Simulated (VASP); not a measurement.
NaF:

```xyz
2
Lattice="0.0000 2.3150 2.3150 2.3150 0.0000 2.3150 2.3150 2.3150 0.0000" Properties=species:S:1:pos:R:3 pbc="T T T"
Na    0.0000    0.0000    0.0000
F     2.3150    2.3150    2.3150
```

* Program: VASP 6.6.1
* Task: relaxation of cell and atoms
* Functional: r2SCAN
* Dispersion: rVV10
* Potentials or basis: VASP PAW PBE potentials, release 64 (Na_pv, F)
* Cutoff: 660 eV
* k mesh: 8 × 8 × 8
* Occupations: gaussian, width 0.02 eV
* Spin: no spin polarisation

At the start: pressure -2.8 GPa; volume 12.41 Å³/atom.

**Question.** Where does the relaxation end?

**Answer.** Over 5 steps the energy falls by 6.5 meV/atom and the volume is 11.77 Å³/atom (-5.2 %); space group Fm-3m (No. 225, to 0.1 Å) before and after.

The path:
```
step  energy change (eV)  largest force (eV/Å)  pressure (GPa)  volume (Å³)
   1              0.0000                0.0000           -2.84        24.81
   2             -0.0106                0.0000           -1.21        24.03
   3             -0.0125                0.0000           -0.45        23.71
   4             -0.0116                0.0000            1.19        23.08
   5             -0.0129                0.0000            0.01        23.53
```

Final structure:
```xyz
2
Lattice="0.0000 2.2745 2.2745 2.2745 0.0000 2.2745 2.2745 2.2745 0.0000" Properties=species:S:1:pos:R:3 pbc="T T T"
Na    0.0000    0.0000    0.0000
F     2.2745    2.2745    2.2745
```

Caveat: the PAW data sets were made with another functional, which shifts forces and pressure a little.

The VASP run behind this (2 atoms in its input) took 12 min of wall time on one MPI rank of Intel Xeon 8481C. Launch command: `mpirun -np 1 vasp_std > vasp.out`. The host was shared with other jobs.
